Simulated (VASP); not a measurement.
# Si (P-4m2) in VASP: notebook

The runs below take Si through single point, with LDA.

All numbers are computed with VASP 6.6.1; they aren't measurements. Logs are shortened: lines on timing, memory, paths and dates and some standing lists are left out, and cuts for length are marked.

## (1) The cell of the first run

It takes space group P-4m2 (No. 115, tetragonal). Conventional cell: a = 3.820 Å, b = 3.820 Å, c = 5.023 Å, α = 90.00°, β = 90.00°, γ = 90.00°. Si (site symmetry 2mm) has 4 Si at 2.22 to 2.36 Å within 2.9 Å. Within 3.1 Å of Si (site symmetry -4m2) lie 4 Si at 2.36 Å. Si (site symmetry -4m2) has 4 Si at 2.22 Å within 2.9 Å.

## (2) Single point, LDA (atoms displaced along a vibrational mode, the cell strained)

The input, INCAR:

```
SYSTEM = Si
  PREC = Accurate
  ENCUT = 520
  EDIFF = 1E-7
  ISMEAR = 0
  SIGMA = 0.05
  LREAL = .False.
  LASPH = .True.
  NELM = 80
  ALGO = Normal
  ISIF = 2
  LWAVE = .False.
  LCHARG = .False.
  GGA = CA
  NBANDS = 16
```

The input, KPOINTS:

```
regular mesh
0
Gamma
  10 10 6
  0 0 0
```

The input, POSCAR:

```
Si
1.0
    0.0000000000     -2.7007989451     -2.7007989451
    0.0000000000      2.7007989451     -2.7007989451
    5.0234860379      0.0000000000      0.0000000000
Si
4
Direct
    0.5000000000      0.5000000000     -0.0244372133
    0.0000000000      0.0000000000      0.5244372133
    0.0000000000      0.5000000000      0.2500000000
    0.5000000000      0.0000000000      0.7500000000
```

Potentials or basis: VASP PAW LDA potentials, release 64 (Si).

On the command line:

```
$ cat potpaw_LDA.64/Si/POTCAR > POTCAR
$ mpirun -np 1 vasp_std > vasp.out
```

OUTCAR:

```text
SYSTEM = Si
   PREC = Accurate
   ENCUT = 520
   EDIFF = 1E-7
   ISMEAR = 0
   LREAL = .False.
   LASPH = .True.
   NELM = 80
   ISIF = 2
   GGA = CA

 ion  position               nearest neighbor table
   1  0.500  0.500  0.976-   4 2.22   4 2.22   3 2.36   3 2.36
   2  0.000  0.000  0.524-   4 2.22   4 2.22   3 2.36   3 2.36
   3  0.000  0.500  0.250-   1 2.36   2 2.36   2 2.36   1 2.36
   4  0.500  0.000  0.750-   1 2.22   2 2.22   1 2.22   2 2.22

  LATTYP: Found a simple tetragonal cell.
 ALAT       =     3.8195064974
 C/A-ratio  =     1.3152186130

  Lattice vectors:

 A1 = (   0.0000000000,  -2.7007989451,  -2.7007989451)
 A2 = (   0.0000000000,   2.7007989451,  -2.7007989451)
 A3 = (   5.0234860379,   0.0000000000,   0.0000000000)

Analysis of symmetry for initial positions (statically):
=====================================================================
 Subroutine PRICEL returns:
 Original cell was already a primitive cell.

 Routine SETGRP: Setting up the symmetry group for a
 simple tetragonal supercell.

 Subroutine GETGRP returns: Found  8 space group operations
 (whereof  4 operations were pure point group operations)
 out of a pool of 16 trial point group operations.

The static configuration has the point symmetry C_2v.
 The point group associated with its full space group is D_2d.

Analysis of symmetry for dynamics (positions and initial velocities):
=====================================================================
 Subroutine PRICEL returns:
 Original cell was already a primitive cell.

 Routine SETGRP: Setting up the symmetry group for a
 simple tetragonal supercell.

 Subroutine GETGRP returns: Found  8 space group operations
 (whereof  4 operations were pure point group operations)
 out of a pool of 16 trial point group operations.

The dynamic configuration has the point symmetry C_2v.
 The point group associated with its full space group is D_2d.

 Subroutine INISYM returns: Found  8 space group operations
 (whereof  4 operations are pure point group operations),
 and found     1 'primitive' translations

----------------------------------------------------------------------------------------

                                     Primitive cell

  volume of cell :      73.2858

  direct lattice vectors                    reciprocal lattice vectors
     0.000000000 -2.700798945 -2.700798945     0.000000000 -0.185130404 -0.185130404
     0.000000000  2.700798945 -2.700798945     0.000000000  0.185130404 -0.185130404
     5.023486038  0.000000000  0.000000000     0.199064951  0.000000000  0.000000000

  length of vectors
     3.819506497  3.819506497  5.023486038     0.261813928  0.261813928  0.199064951

  position of ions in fractional coordinates (direct lattice)
     0.500000000  0.500000000  0.975562787
     0.000000000  0.000000000  0.524437213
     0.000000000  0.500000000  0.250000000
     0.500000000  0.000000000  0.750000000

  ion indices of the primitive-cell ions
   primitive index   ion index
                 1           1
                 2           2
                 3           3
                 4           4

----------------------------------------------------------------------------------------

 KPOINTS: regular mesh

Automatic generation of k-mesh.
 Grid dimensions read from file:
 generate k-points for:   10   10    6

 Generating k-lattice:

  Cartesian coordinates                     Fractional coordinates (reciprocal lattice)
     0.000000000 -0.018513040 -0.018513040     0.100000000  0.000000000  0.000000000
     0.000000000  0.018513040 -0.018513040     0.000000000  0.100000000  0.000000000
     0.033177492  0.000000000  0.000000000     0.000000000  0.000000000  0.166666667

  Length of vectors
     0.026181393  0.026181393  0.033177492

  Shift w.r.t. Gamma in fractional coordinates (k-lattice)
     0.000000000  0.000000000  0.000000000

 Subroutine IBZKPT returns following result:
 ===========================================

 Found     84 irreducible k-points:

 Following reciprocal coordinates:
            Coordinates               Weight
  0.000000  0.000000  0.000000      1.000000
  0.100000  0.000000  0.000000      4.000000
  0.200000  0.000000  0.000000      4.000000
  0.300000  0.000000  0.000000      4.000000
  0.400000  0.000000  0.000000      4.000000
  0.500000  0.000000  0.000000      2.000000
[... 16 lines left out ...]
  0.100000  0.000000  0.166667      8.000000
  0.200000  0.000000  0.166667      8.000000
 [... further k-points ...]
   k-points           NKPTS =     84   k-points in BZ     NKDIM =     84   number of bands    NBANDS=     16
   number of dos      NEDOS =    301   number of ions     NIONS =      4
   total plane-waves  NPLWV =  31360
   dimension x,y,z NGX =    28 NGY =   28 NGZ =   40
   dimension x,y,z NGXF=    56 NGYF=   56 NGZF=   80
   ions per type =               4
   NGX,Y,Z   is equivalent  to a cutoff of  12.19, 12.19, 13.24 a.u.
   NGXF,Y,Z  is equivalent  to a cutoff of  24.37, 24.37, 26.47 a.u.
 SYSTEM =  Si
   PREC   = accura    normal or accurate (medium, high low for compatibility)
   ISTART =      0    job   : 0-new  1-cont  2-samecut
   ICHARG =      2    charge: 1-file 2-atom 10-const
   ISPIN  =      1    spin polarized calculation?
   LNONCOLLINEAR =      F non collinear calculations
   LSORBIT =      F    spin-orbit coupling
   LASPH  =      T    aspherical Exc in radial PAW
   ENCUT  =  520.0 eV  38.22 Ry    6.18 a.u.   7.10  7.10  9.34*2*pi/ulx,y,z
   NELM   =     80;   NELMIN=  2; NELMDL= -5     # of ELM steps
   EDIFF  = 0.1E-06   stopping-criterion for ELM
   LREAL  =      F    real-space projection
   EDIFFG = 0.1E-05   stopping-criterion for IOM
   NSW    =      0    number of steps for IOM
   IBRION =     -1    ionic relax: 0-MD 1-quasi-New 2-CG
   NFREE  =      0    steps in history (QN), initial steepest desc. (CG)
   ISIF   =      2    stress and relaxation
   ISYM   =      2    0-nonsym 1-usesym 2-fastsym
   POTIM  = 0.5000    time-step for ionic-motion
   TEBEG  =    0.0;   TEEND  =   0.0 temperature during run
   PSTRESS=    0.0 pullay stress
   NELECT =      16.0000    total number of electrons
   NUPDOWN=      -1.0000    fix difference up-down
   EMIN   =  10.00;   EMAX   =-10.00  energy-range for DOS
   EFERMI =   0.00;   METHOD = LEGACY
   ISMEAR =     0;   SIGMA  =   0.05  broadening in eV -4-tet -1-fermi 0-gaus
   EFERMI_NEDOS =   21; number of points for ismear=-14 and -15
   IALGO  =     38    algorithm
   IMIX   =      4    mixing-type and parameters
     AMIX     =   0.40;   BMIX     =  1.00
     AMIX_MAG =   1.60;   BMIX_MAG =  1.00
  volume/ion in A,a.u.               =      18.32       123.64
  Fermi-wavevector in a.u.,A,eV,Ry     =   0.985768  1.862832 13.221318  0.971739
  Thomas-Fermi vector in A             =   2.117100
   LORBIT       =      0    0 simple, 1 ext, 2 COOP (PROOUT), +10 PAW based schemes
   GGA     = CA    functional components
   LHFCALC =     F    Hartree Fock is set to
   AEXX    =    0.0000 exact exchange contribution
   IVDW    =     0    specifies the selected vdW correction
   LEPSILON=     F    determine dielectric tensor
   LRPA    =     F    only Hartree local field effects (RPA)
 non-spin polarized calculation
 Gauss-broadening in eV      SIGMA  =   0.05
  energy-cutoff  :      520.00
  volume of cell :       73.29
 maximum number of plane-waves:      1992
   NGX = 15   NGY = 15   NGZ = 19

 number of electron      16.0000001 magnetization

 Free energy of the ion-electron system (eV)
  ---------------------------------------------------
  ext. energy  EPLUGINS =         0.00000000
  ---------------------------------------------------
  free energy    TOTEN  =       -23.36450578 eV

  energy without entropy =      -23.36415676  energy(sigma->0) =      -23.36433127

 E-fermi :   6.6833     XC(G=0):  -9.9495

 val. band max:        6.6372145086   @ k =   0.1000   0.1000   0.1667
 cond. band min:       6.7126305895   @ k =   0.0000   0.0000   0.1667
 fundamental gap:      0.0754160809
 Fermi energy:         6.6832556290

 k-point     1 :       0.0000    0.0000    0.0000
  band No.  band energies     occupation
      1      -5.9369      2.00000
      2      -1.0449      2.00000
      3      -1.0335      2.00000
      4       3.1294      2.00000
      5       3.1294      2.00000
      6       6.4069      2.00000
[... 8 lines left out ...]
     15      13.6932      0.00000
     16      14.7354      0.00000

 k-point     2 :       0.1000    0.0000    0.0000
  band No.  band energies     occupation
      1      -5.8468      2.00000
      2      -1.1188      2.00000
      3      -0.9448      2.00000
      4       2.6866      2.00000
      5       3.2012      2.00000
      6       5.9531      2.00000
[... 8 lines left out ...]
     15      13.3006      0.00000
     16      14.5929      0.00000

 k-point     3 :       0.2000    0.0000    0.0000
  band No.  band energies     occupation
      1      -5.5784      2.00000
      2      -1.4365      2.00000
      3      -0.6630      2.00000
      4       2.0839      2.00000
      5       3.4122      2.00000
      6       4.7254      2.00000
[... 8 lines left out ...]
     15      12.6871      0.00000
     16      14.2343      0.00000

 k-point     4 :       0.3000    0.0000    0.0000
  band No.  band energies     occupation
      1      -5.1385      2.00000
      2      -2.0756      2.00000
      3      -0.1961      2.00000
      4       1.9138      2.00000
      5       3.4901      2.00000
      6       3.7460      2.00000
[... 8 lines left out ...]
     15      12.5179      0.00000
     16      13.8733      0.00000
[... 324 lines left out ...]
 k-point    22 :       0.0000    0.0000    0.1667
  band No.  band energies     occupation
      1      -5.8028      2.00000
      2      -2.4019      2.00000
      3       0.4561      2.00000
      4       3.2433      2.00000
      5       3.2433      2.00000
      6       6.1336      2.00000
[... 8 lines left out ...]
     15      13.8362      0.00000
     16      14.4533      0.00000

 k-point    23 :       0.1000    0.0000    0.1667
  band No.  band energies     occupation
      1      -5.7135      2.00000
      2      -2.3525      2.00000
      3       0.3605      2.00000
      4       2.8682      2.00000
      5       3.3134      2.00000
      6       5.1769      2.00000
[... 8 lines left out ...]
     15      13.5190      0.00000
     16      14.2469      0.00000

 k-point    24 :       0.2000    0.0000    0.1667
  band No.  band energies     occupation
      1      -5.4478      2.00000
      2      -2.2581      2.00000
      3       0.0201      2.00000
      4       2.4660      2.00000
      5       3.5184      2.00000
      6       3.9207      2.00000
[... 8 lines left out ...]
     15      13.0559      0.00000
     16      13.8960      0.00000

 [... further k-points ...]

------------------------ aborting loop because EDIFF is reached ----------------------------------------

  FORCE on cell =-STRESS in cart. coord.  units (eV):
  Direction    XX          YY          ZZ          XY          YZ          ZX
  --------------------------------------------------------------------------------------
  -------------------------------------------------------------------------------------
  Total        4.8461653      3.4764194      3.4764194      0.0000000      0.0000000      0.0000000
  in kB      105.9471065     76.0016538     76.0016538      0.0000000      0.0000000      0.0000000
  external PRESSURE =      85.9834713 kB  Pullay stress =       0.0000000 kB

 VOLUME and BASIS-vectors are now :
 -----------------------------------------------------------------------------
  energy-cutoff  :      520.00
  volume of cell :       73.29
      direct lattice vectors                 reciprocal lattice vectors
     0.000000000 -2.700798945 -2.700798945     0.000000000 -0.185130404 -0.185130404
     0.000000000  2.700798945 -2.700798945     0.000000000  0.185130404 -0.185130404
     5.023486038  0.000000000  0.000000000     0.199064951  0.000000000  0.000000000

 POSITION                                       TOTAL-FORCE (eV/Angst)
 -----------------------------------------------------------------------------------
      4.90073      0.00000     -2.70080         2.206207      0.000000      0.000000
      2.63450      0.00000      0.00000        -2.206207      0.000000      0.000000
      1.25587      1.35040     -1.35040         0.000000     -0.000000      0.000000
      3.76761     -1.35040     -1.35040         0.000000     -0.000000     -0.000000
 -----------------------------------------------------------------------------------
    total drift:                               -0.000000      0.000000     -0.000000

  FREE ENERGIE OF THE ION-ELECTRON SYSTEM (eV)
  ---------------------------------------------------
  free  energy   TOTEN  =       -23.3645057843 eV

  energy  without entropy=      -23.3641567563  energy(sigma->0) =      -23.36433127
```

It took 37 s on 1 thread of AMD EPYC 9R45 (Zen 5), shared host; peak memory 0.16 GiB.

What came out:

```
Free energy            : -23.3645 eV
Pressure               : 8.6 GPa
Largest force          : 2.206 eV/Å
Band gap on the k mesh : 0.08 eV (least direct gap 0.08 eV)
```

Forces in eV/Å, atoms in the order of the input:
```
Si   2.206  0.000  0.000
Si  -2.206  0.000  0.000
Si   0.000  0.000  0.000
Si   0.000  0.000  0.000
```

Levels at points of the mesh, in eV from the valence-band top:
| k point | band 5 | band 6 | band 7 | band 8 | band 9 | band 10 | band 11 | band 12 |
| --- | --- | --- | --- | --- | --- | --- | --- | --- |
| (0.00, 0.00, 0.00) | -3.51 | -0.23 | -0.01 | -0.01 | 0.08 | 0.65 | 2.61 | 2.77 |
| (0.50, 0.00, 0.00) | -3.90 | -3.49 | -2.22 | -1.36 | 1.63 | 2.32 | 4.86 | 5.07 |
| (0.50, 0.50, 0.00) | -2.92 | -2.76 | -2.76 | -2.61 | 0.17 | 0.73 | 0.73 | 1.24 |
| (0.00, 0.00, 0.50) | -2.82 | -2.82 | -1.76 | -1.76 | 0.38 | 0.75 | 3.16 | 3.51 |
| (0.50, 0.00, 0.50) | -2.07 | -1.08 | -0.89 | -0.75 | 1.42 | 1.71 | 2.71 | 3.30 |
| (0.50, 0.50, 0.50) | -4.37 | -4.18 | -4.18 | -4.09 | 4.55 | 4.93 | 4.93 | 5.22 |

Caveat: the cell differs from its parent crystal (atoms displaced along a vibrational mode, the cell strained); the cell stands under pressure; forces of over 1 eV/Å act on the atoms, so gaps and moduli don't describe the material at rest. A k mesh can miss the band edges.

(Continued in part 2 of 2.)

The gap in the log of VASP goes by the Fermi energy; the results here count the filled bands.